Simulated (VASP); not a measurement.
Set up this calculation in VASP 6.6.1, as the native input.

```yaml
Task: single point
Functional: PBE
Potentials_or_basis: VASP PAW PBE potentials, release 64 (Ir)
Cutoff: 400 eV
k_mesh: 1 × 1 × 1
Occupations: fermi-dirac, width 0.1 eV
Spin: collinear spin, ferromagnetic start
Starting_moments: "[2.5] μB"
Dipole_correction: no
Further_INCAR_settings: ALGO = Normal; EDIFF = 1e-06; NBANDS = 14
```

The structure of Ir lies in POSCAR:

```
Ir
1.0
    9.0180000000      0.0000000000      0.0000000000
    0.0000000000      9.1182000000      0.0000000000
    0.0000000000      0.0000000000      9.2184000000
Ir
1
Direct
    0.5000000000      0.5000000000      0.5000000000
```

One way to write it, as run:

INCAR

```
ALGO = Normal
EDIFF = 1E-6
ENCUT = 400
GGA = PE
GGA_COMPAT = False
ISIF = 2
ISMEAR = -1
ISPIN = 2
LASPH = True
LCHARG = False
LMAXMIX = 4
LORBIT = 11
LREAL = False
LWAVE = False
MAGMOM = 2.5
NBANDS = 14
NELM = 200
PREC = Accurate
SIGMA = 0.1
```

KPOINTS

```
k-points
0
Gamma
  1 1 1
```

Potentials or basis: VASP PAW PBE potentials, release 64 (Ir).

The run is started by

```console
$ cat potpaw_PBE.64/Ir/POTCAR > POTCAR
$ mpirun -np 1 vasp_gam > vasp.out
```

It gave:

```
Gap between the frontier levels                       : zero (filled and empty bands touch)
Net moment                                            : 3.00 μB per cell
Site moments                                          : Ir +2.52 μB
Valence electrons inside the program's atomic spheres : Ir 7.41
```

Caveat: spin-orbit coupling is left out, which moves the levels of the heavy elements.

It took 2.3 min on 1 thread of Intel Xeon 8259CL (shared host), peak memory 0.59 GiB.
